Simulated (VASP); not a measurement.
Re, 2 atoms in the cell. It takes space group P6_3/mmc (No. 194, hexagonal). Conventional cell: a = 2.670 Å, b = 2.670 Å, c = 4.308 Å, α = 90.00°, β = 90.00°, γ = 120.00°. Within 3.5 Å of Re (site symmetry -6m2) lie 12 Re at 2.65 to 2.67 Å. 

| Quantity | Value |
| --- | --- |
| Program | VASP 6.6.1 |
| Task | single point |
| Functional | RPBE |
| Potentials or basis | VASP PAW PBE potentials, release 64 (Re) |
| Cutoff | 520 eV |
| k mesh | 21 × 21 × 12 |
| Occupations | fermi-dirac, width 0.1 eV |
| Spin | no spin polarisation |
| Dipole correction | no |
| Further INCAR settings | ALGO = Normal; EDIFF = 1e-06; NBANDS = 14 |

Potentials or basis: VASP PAW PBE potentials, release 64 (Re).

Launch:

```sh
$ cat potpaw_PBE.64/Re/POTCAR > POTCAR
$ mpirun -np 1 vasp_std > vasp.out
```

Hardware: 1 thread of AMD EPYC 7R13, with other jobs on the host.

Task: How long does it take, and how much memory?

Result: Wall time 2.9 min on 1 thread of AMD EPYC 7R13 (shared host), peak memory 0.23 GiB. Counts: scf iterations 12, k points 336.
